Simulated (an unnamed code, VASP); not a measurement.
# ZnO in VASP and in the unnamed code

File INCAR:

```
PREC = Accurate ; ENCUT = 520
EDIFF = 1E-7 ; ISMEAR = -1
SIGMA = 0.02 ; LREAL = False
LASPH = True ; NELM = 100
ALGO = Normal ; ISIF = 2
LWAVE = False ; LCHARG = False
GGA = CA ; NBANDS = 46
```

The input KPOINTS:

```
regular mesh
0
Gamma
  9 6 6
```

File POSCAR:

```
ZnO
1.0
   -1.5932770047      2.7596367227      0.0000000000
    0.0000000000      0.0000000000      5.1530062734
    4.7798310141      2.7596367226      0.0000000000
Zn O
4 4
Direct
    0.5000000000      0.9988269150      0.1666666670
    0.0000000000      0.9988269150      0.6666666670
    0.0000000000      0.4988269150      0.3333333330
    0.5000000000      0.4988269150      0.8333333330
    0.5000000000      0.3771730850      0.1666666670
    0.0000000000      0.3771730850      0.6666666670
    0.0000000000      0.8771730850      0.3333333330
    0.5000000000      0.8771730850      0.8333333330
```

Input for the unnamed code:

```yaml
crystal:
  lattice:
    - [-1.5932770047, 2.7596367227, 0.0]
    - [0.0, 0.0, 5.1530062734]
    - [4.7798310141, 2.7596367226, 0.0]
  atoms:
    - { symbol: Zn, position: [0.5, 0.998826915, 0.166666667] }
    - { symbol: Zn, position: [0.0, 0.998826915, 0.666666667] }
    - { symbol: Zn, position: [0.0, 0.498826915, 0.333333333] }
    - { symbol: Zn, position: [0.5, 0.498826915, 0.833333333] }
    - { symbol: O, position: [0.5, 0.377173085, 0.166666667] }
    - { symbol: O, position: [0.0, 0.377173085, 0.666666667] }
    - { symbol: O, position: [0.0, 0.877173085, 0.333333333] }
    - { symbol: O, position: [0.5, 0.877173085, 0.833333333] }
kpoints:
  mp_grid: { grid: [9, 6, 6] }
scf:
  occupations: { method: fermi_dirac, width: 0.02 }
hamiltonian:
  xc: lda
  pseudopotentials: { kind: all_electron, lapw: { basis_error: 0.001 } }
output:
  forces: true
  stress: true
  eigenvalues: true
```

Alike in both runs: task single point; functional LDA; k mesh 9 × 6 × 6; occupations fermi-dirac, width 0.02 eV; no spin polarisation.

```csv
,VASP,unnamed code
version,VASP 6.6.1,unnamed code
potentials or method,"VASP PAW LDA potentials, release 64 (Zn, O), cutoff 520 eV","all-electron LAPW, scalar-relativistic"
```

```csv
,VASP,unnamed code,unnamed code less VASP
gap on the k mesh at the Fermi level (eV),0.81,0.81,+0.005
pressure (GPa),1.3,0.1,-1.23
```

LDA's correlation is that of Perdew and Zunger in VASP and of Perdew and Wang (1992) in the unnamed code. The unnamed code ran all-electron here, and VASP with PAW potentials.

Run times:

|  | VASP | unnamed code |
| --- | --- | --- |
| wall time | not given | 222 s |
| run on | 1 core | 3 threads |
| processor | Intel Xeon 8259CL | Arm Neoverse V1 |
| launch command | `mpirun -np 1 vasp_std > vasp.out` | `dft run input.yaml --threads 3 --pin off --max-ram 8192MiB --backend cpu --events-out ev --progress --plain --runs-dir out` |

Each run was timed once on a shared host, so it is rough. A time includes anything else that the run computed. The unnamed code was a development build. These times show the scale of the cost.
